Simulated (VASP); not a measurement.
# HfC (Pm-3m) in VASP: single point with PBE

Aim: the single point of HfC with PBE.

Everything below comes from runs of VASP 6.6.1. Logs are shortened: lines on timing, memory, paths and dates and some standing lists are left out, and cuts for length are marked.

### Step 1. The cell of the first run

It takes space group Pm-3m (No. 221, cubic). The conventional cell has a = 2.878 Å, b = 2.878 Å, c = 2.878 Å, α = 90.00°, β = 90.00°, γ = 90.00°. Within 3.3 Å of Hf (site symmetry m-3m) lie 8 C at 2.49 Å and 6 Hf at 2.88 Å. Within 3.3 Å of C (site symmetry m-3m) lie 8 Hf at 2.49 Å and 6 C at 2.88 Å.

### Step 2. Single point, PBE (11.92 Å³/atom)

INCAR reads:

```
PREC = Accurate
ENCUT = 600
EDIFF = 1E-6
ISMEAR = -1
SIGMA = 0.15
LREAL = F
LASPH = T
NELM = 120
ALGO = Normal
ISIF = 2
LWAVE = F
LCHARG = T
GGA = PE
LELF = T
LVHAR = T
NBANDS = 14
GGA_COMPAT = F
```

KPOINTS reads:

```
Automatic mesh
0
Gamma
  14 14 14
```

POSCAR reads:

```
HfC
1.0
    2.8778000000      0.0000000000      0.0000000000
    0.0000000000      2.8778000000      0.0000000000
    0.0000000000      0.0000000000      2.8778000000
Hf C
1 1
Direct
    0.0000000000      0.0000000000      0.0000000000
    0.5000000000      0.5000000000      0.5000000000
```

Potentials or basis: VASP PAW PBE potentials, release 64 (Hf_pv, C).

On the command line:

```sh
cat potpaw_PBE.64/Hf_pv/POTCAR potpaw_PBE.64/C/POTCAR > POTCAR
mpirun -np 1 vasp_std > vasp.out
```

OUTCAR:

```text
PREC = Accurate
   ENCUT = 600
   EDIFF = 1E-6
   ISMEAR = -1
   LREAL = F
   LASPH = T
   NELM = 120
   ISIF = 2
   GGA = PE

 ion  position               nearest neighbor table
   1  0.000  0.000  0.000-   2 2.49   2 2.49   2 2.49   2 2.49   2 2.49   2 2.49   2 2.49   2 2.49

   2  0.500  0.500  0.500-   1 2.49   1 2.49   1 2.49   1 2.49   1 2.49   1 2.49   1 2.49   1 2.49

  LATTYP: Found a simple cubic cell.
 ALAT       =     2.8778000000

  Lattice vectors:

 A1 = (   2.8778000000,   0.0000000000,   0.0000000000)
 A2 = (   0.0000000000,   2.8778000000,   0.0000000000)
 A3 = (   0.0000000000,   0.0000000000,   2.8778000000)

Analysis of symmetry for initial positions (statically):
=====================================================================
 Subroutine PRICEL returns:
 Original cell was already a primitive cell.

 Routine SETGRP: Setting up the symmetry group for a
 simple cubic supercell.

 Subroutine GETGRP returns: Found 48 space group operations
 (whereof 48 operations were pure point group operations)
 out of a pool of 48 trial point group operations.

The static configuration has the point symmetry O_h .

Analysis of symmetry for dynamics (positions and initial velocities):
=====================================================================
 Subroutine PRICEL returns:
 Original cell was already a primitive cell.

 Routine SETGRP: Setting up the symmetry group for a
 simple cubic supercell.

 Subroutine GETGRP returns: Found 48 space group operations
 (whereof 48 operations were pure point group operations)
 out of a pool of 48 trial point group operations.

The dynamic configuration has the point symmetry O_h .

 Subroutine INISYM returns: Found 48 space group operations
 (whereof 48 operations are pure point group operations),
 and found     1 'primitive' translations

----------------------------------------------------------------------------------------

                                     Primitive cell

  volume of cell :      23.8332

  direct lattice vectors                    reciprocal lattice vectors
     2.877800000  0.000000000  0.000000000     0.347487664  0.000000000  0.000000000
     0.000000000  2.877800000  0.000000000     0.000000000  0.347487664  0.000000000
     0.000000000  0.000000000  2.877800000     0.000000000  0.000000000  0.347487664

  length of vectors
     2.877800000  2.877800000  2.877800000     0.347487664  0.347487664  0.347487664

  position of ions in fractional coordinates (direct lattice)
     0.000000000  0.000000000  0.000000000
     0.500000000  0.500000000  0.500000000

  ion indices of the primitive-cell ions
   primitive index   ion index
                 1           1
                 2           2

----------------------------------------------------------------------------------------

 KPOINTS: Automatic mesh

Automatic generation of k-mesh.
 Grid dimensions read from file:
 generate k-points for:   14   14   14

 Generating k-lattice:

  Cartesian coordinates                     Fractional coordinates (reciprocal lattice)
     0.024820547  0.000000000  0.000000000     0.071428571  0.000000000  0.000000000
     0.000000000  0.024820547  0.000000000     0.000000000  0.071428571  0.000000000
     0.000000000  0.000000000  0.024820547     0.000000000  0.000000000  0.071428571

  Length of vectors
     0.024820547  0.024820547  0.024820547

  Shift w.r.t. Gamma in fractional coordinates (k-lattice)
     0.000000000  0.000000000  0.000000000

 Subroutine IBZKPT returns following result:
 ===========================================

 Found    120 irreducible k-points:

 Following reciprocal coordinates:
            Coordinates               Weight
  0.000000  0.000000  0.000000      1.000000
  0.071429  0.000000  0.000000      6.000000
  0.142857  0.000000  0.000000      6.000000
  0.214286  0.000000  0.000000      6.000000
  0.285714  0.000000  0.000000      6.000000
  0.357143  0.000000  0.000000      6.000000
[... 16 lines left out ...]
  0.285714  0.214286  0.000000     24.000000
  0.357143  0.214286  0.000000     24.000000
 [... further k-points ...]
   k-points           NKPTS =    120   k-points in BZ     NKDIM =    120   number of bands    NBANDS=     14
   number of dos      NEDOS =    301   number of ions     NIONS =      2
   total plane-waves  NPLWV =  13824
   dimension x,y,z NGX =    24 NGY =   24 NGZ =   24
   dimension x,y,z NGXF=    48 NGYF=   48 NGZF=   48
   ions per type =               1   1
   NGX,Y,Z   is equivalent  to a cutoff of  13.86, 13.86, 13.86 a.u.
   NGXF,Y,Z  is equivalent  to a cutoff of  27.73, 27.73, 27.73 a.u.
 SYSTEM =  unknown system
   PREC   = accura    normal or accurate (medium, high low for compatibility)
   ISTART =      0    job   : 0-new  1-cont  2-samecut
   ICHARG =      2    charge: 1-file 2-atom 10-const
   ISPIN  =      1    spin polarized calculation?
   LNONCOLLINEAR =      F non collinear calculations
   LSORBIT =      F    spin-orbit coupling
   LASPH  =      T    aspherical Exc in radial PAW
   ENCUT  =  600.0 eV  44.10 Ry    6.64 a.u.   5.75  5.75  5.75*2*pi/ulx,y,z
   NELM   =    120;   NELMIN=  2; NELMDL= -5     # of ELM steps
   EDIFF  = 0.1E-05   stopping-criterion for ELM
   LREAL  =      F    real-space projection
   EDIFFG = 0.1E-04   stopping-criterion for IOM
   NSW    =      0    number of steps for IOM
   IBRION =     -1    ionic relax: 0-MD 1-quasi-New 2-CG
   NFREE  =      0    steps in history (QN), initial steepest desc. (CG)
   ISIF   =      2    stress and relaxation
   ISYM   =      2    0-nonsym 1-usesym 2-fastsym
   POTIM  = 0.5000    time-step for ionic-motion
   TEBEG  =    0.0;   TEEND  =   0.0 temperature during run
   PSTRESS=    0.0 pullay stress
   NELECT =      14.0000    total number of electrons
   NUPDOWN=      -1.0000    fix difference up-down
   EMIN   =  10.00;   EMAX   =-10.00  energy-range for DOS
   EFERMI =   0.00;   METHOD = LEGACY
   ISMEAR =    -1;   SIGMA  =   0.15  broadening in eV -4-tet -1-fermi 0-gaus
   EFERMI_NEDOS =   21; number of points for ismear=-14 and -15
   IALGO  =     38    algorithm
   IMIX   =      4    mixing-type and parameters
     AMIX     =   0.40;   BMIX     =  1.00
     AMIX_MAG =   1.60;   BMIX_MAG =  1.00
  volume/ion in A,a.u.               =      11.92        80.42
  Fermi-wavevector in a.u.,A,eV,Ry     =   1.371061  2.590930 25.576359  1.879809
  Thomas-Fermi vector in A             =   2.496792
   LORBIT       =      0    0 simple, 1 ext, 2 COOP (PROOUT), +10 PAW based schemes
   GGA     = PE    functional components
   LHFCALC =     F    Hartree Fock is set to
   AEXX    =    0.0000 exact exchange contribution
   IVDW    =     0    specifies the selected vdW correction
   LEPSILON=     F    determine dielectric tensor
   LRPA    =     F    only Hartree local field effects (RPA)
 non-spin polarized calculation
  energy-cutoff  :      600.00
  volume of cell :       23.83
 maximum number of plane-waves:       840
 NGX is ok and might be reduce to    24

 number of electron      13.9999998 magnetization

 Free energy of the ion-electron system (eV)
  ---------------------------------------------------
  ext. energy  EPLUGINS =         0.00000000
  ---------------------------------------------------
  free energy    TOTEN  =       -18.40585307 eV

  energy without entropy =      -18.27373138  energy(sigma->0) =      -18.33979223

 E-fermi :   6.7965     XC(G=0): -12.6577

 val. band max:        6.7962463669   @ k =   0.4286   0.3571   0.0714
 cond. band min:       6.7987293024   @ k =   0.5000   0.3571   0.0714
 fundamental gap:      0.0024829355
 Fermi energy:         6.7965392407

 k-point     1 :       0.0000    0.0000    0.0000
  band No.  band energies     occupation
      1     -23.0920      2.00000
      2     -23.0920      2.00000
      3     -23.0920      2.00000
      4      -6.1186      2.00000
      5       4.8252      2.00000
      6       4.8252      2.00000
      7       7.8808      0.00145
      8       7.8808      0.00145
      9       7.8808      0.00145
     10      13.0822      0.00000
     11      13.0822      0.00000
     12      13.0822      0.00000
     13      13.6260      0.00000
     14      20.1488      0.00000

 k-point     2 :       0.0714    0.0000    0.0000
  band No.  band energies     occupation
      1     -23.1525      2.00000
      2     -23.0866      2.00000
      3     -23.0866      2.00000
      4      -6.0047      2.00000
      5       4.7584      2.00000
      6       4.8751      1.99999
      7       7.7423      0.00365
      8       7.7423      0.00365
      9       7.8231      0.00213
     10      13.1093      0.00000
     11      13.1933      0.00000
     12      13.1933      0.00000
     13      13.9045      0.00000
     14      20.1489      0.00000

 k-point     3 :       0.1429    0.0000    0.0000
  band No.  band energies     occupation
      1     -23.3188      2.00000
      2     -23.0715      2.00000
      3     -23.0715      2.00000
      4      -5.6758      2.00000
      5       4.3705      2.00000
      6       5.0192      1.99999
      7       7.3797      0.04016
      8       7.3797      0.04016
      9       7.9990      0.00066
     10      13.1863      0.00000
     11      13.4929      0.00000
     12      13.4929      0.00000
     13      14.5641      0.00000
     14      20.1490      0.00000

 k-point     4 :       0.2143    0.0000    0.0000
  band No.  band energies     occupation
      1     -23.5513      2.00000
      2     -23.0495      2.00000
      3     -23.0495      2.00000
      4      -5.1646      2.00000
      5       3.5313      2.00000
      6       5.2401      1.99994
      7       6.9072      0.64709
      8       6.9072      0.64709
      9       8.7861      0.00000
     10      13.3004      0.00000
     11      13.9134      0.00000
     12      13.9134      0.00000
     13      15.3242      0.00000
     14      20.1489      0.00000

 k-point     5 :       0.2857    0.0000    0.0000
  band No.  band energies     occupation
      1     -23.7994      2.00000
      2     -23.0250      2.00000
      3     -23.0250      2.00000
      4      -4.5140      2.00000
      5       2.4515      2.00000
      6       5.5060      1.99963
      7       6.4349      1.83536
      8       6.4349      1.83536
      9      10.0915      0.00000
     10      13.4315      0.00000
     11      14.3891      0.00000
[... 276 lines left out ...]
 k-point    22 :       0.2143    0.2143    0.0000
  band No.  band energies     occupation
      1     -23.5218      2.00000
      2     -23.4674      2.00000
      3     -23.0090      2.00000
      4      -4.4270      2.00000
      5       3.3430      2.00000
      6       4.5505      2.00000
      7       6.8350      0.87260
      8       6.9244      0.59776
      9      10.0874      0.00000
     10      11.6604      0.00000
     11      12.5823      0.00000
     12      14.8525      0.00000
     13      16.9329      0.00000
     14      20.1509      0.00000

 k-point    23 :       0.2857    0.2143    0.0000
  band No.  band energies     occupation
      1     -23.7385      2.00000
      2     -23.4593      2.00000
      3     -22.9856      2.00000
      4      -3.9633      2.00000
      5       2.6457      2.00000
      6       4.6067      2.00000
      7       6.7160      1.26211
      8       7.0601      0.29425
      9      10.9330      0.00000
     10      11.4526      0.00000
     11      12.6306      0.00000
     12      14.6642      0.00000
     13      17.0656      0.00000
     14      20.1506      0.00000

 k-point    24 :       0.3571    0.2143    0.0000
  band No.  band energies     occupation
      1     -23.9467      2.00000
      2     -23.4313      2.00000
      3     -22.9644      2.00000
      4      -3.4919      2.00000
      5       1.9146      2.00000
      6       4.7362      2.00000
      7       6.5621      1.65348
      8       6.9983      0.41342
      9      11.5073      0.00000
     10      12.0593      0.00000
     11      12.9425      0.00000
     12      14.2708      0.00000
     13      17.0789      0.00000
     14      20.1487      0.00000

 [... further k-points ...]

------------------------ aborting loop because EDIFF is reached ----------------------------------------

  FORCE on cell =-STRESS in cart. coord.  units (eV):
  Direction    XX          YY          ZZ          XY          YZ          ZX
  --------------------------------------------------------------------------------------
  -------------------------------------------------------------------------------------
  Total        0.5926753      0.5926753      0.5926753      0.0000000      0.0000000     -0.0000000
  in kB       39.8424114     39.8424114     39.8424114      0.0000000      0.0000000     -0.0000000
  external PRESSURE =      39.8424114 kB  Pullay stress =       0.0000000 kB

 VOLUME and BASIS-vectors are now :
 -----------------------------------------------------------------------------
  energy-cutoff  :      600.00
  volume of cell :       23.83
      direct lattice vectors                 reciprocal lattice vectors
     2.877800000  0.000000000  0.000000000     0.347487664  0.000000000  0.000000000
     0.000000000  2.877800000  0.000000000     0.000000000  0.347487664  0.000000000
     0.000000000  0.000000000  2.877800000     0.000000000  0.000000000  0.347487664

 POSITION                                       TOTAL-FORCE (eV/Angst)
 -----------------------------------------------------------------------------------
      0.00000      0.00000      0.00000         0.000000      0.000000      0.000000
      1.43890      1.43890      1.43890         0.000000      0.000000      0.000000
 -----------------------------------------------------------------------------------
    total drift:                                0.000000      0.000000     -0.000000

  FREE ENERGIE OF THE ION-ELECTRON SYSTEM (eV)
  ---------------------------------------------------
  free  energy   TOTEN  =       -18.4058530732 eV

  energy  without entropy=      -18.2737313828  energy(sigma->0) =      -18.33979223
```

Wall time 24 s (1 thread of Intel Xeon 8481C, shared host); peak memory 0.18 GiB.

Results:

- Free energy: -18.4059 eV
- Pressure: 4.0 GPa
- Band gap on the k mesh: zero (bands 7 and 8 overlap by 1.92 eV)

Levels at points of the mesh, in eV from the Fermi level:
```
           k point  band 3  band 4  band 5  band 6  band 7  band 8  band 9  band 10  band 11  band 12
(0.00, 0.00, 0.00)  -29.89  -12.92   -1.97   -1.97    1.08    1.08    1.08     6.29     6.29     6.29
(0.50, 0.00, 0.00)  -29.78   -9.51   -6.84   -1.09   -1.09   -0.76    6.88     6.99     8.54     8.54
(0.50, 0.50, 0.00)  -29.68  -10.21   -2.65   -2.65   -1.17    1.95    3.18     3.18     4.92     9.01
(0.50, 0.50, 0.50)  -30.65   -7.32   -5.65   -5.65   -5.65    9.03    9.03     9.03     9.30     9.72
```

Caveat: the cell stands under pressure; spin-orbit coupling is left out, which moves the levels of the heavy elements.
